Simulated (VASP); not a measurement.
Input of a VASP 6.6.1 run:

Contents of INCAR:

```
  ALGO = Normal
  EDIFF = 1E-6
  ENCUT = 600
  GGA = PS
  GGA_COMPAT = F
  ISIF = 2
  ISMEAR = 0
  LASPH = T
  LCHARG = F
  LREAL = F
  LWAVE = F
  NBANDS = 14
  NELM = 120
  PREC = Accurate
  SIGMA = 0.05
```

Contents of KPOINTS:

```
k-points
0
Gamma
  12 12 10
```

File POSCAR:

```
HfC
1.0
    3.2042974695      0.0000000000      0.0000000000
   -1.6021487348      2.7750030099      0.0000000000
    0.0000000000      0.0000000000      2.8839350368
Hf C
1 1
Direct
    0.0000000000      0.0000000000      0.0000000000
    0.6666666667      0.3333333333      0.5069349690
```

Potentials or basis: VASP PAW PBE potentials, release 64 (Hf_pv, C).

Launch:

```console
$ cat potpaw_PBE.64/Hf_pv/POTCAR potpaw_PBE.64/C/POTCAR > POTCAR
$ mpirun -np 1 vasp_std > vasp.out
```

(1) What does it give for the pressure?

(2) What does it give for the band gap on the k mesh?

Answers

(1) -0.7 GPa.

(2) zero (bands 7 and 8 overlap by 0.09 eV).

Caveat: the PAW data sets were made with another functional, which shifts forces and pressure a little; spin-orbit coupling is left out, which moves the levels of the heavy elements.

Timing: the PBEsol single point behind this (2 atoms in its input) took 83 s of wall time on one MPI rank of Intel Xeon 8481C. The host was shared, so the time is rough.
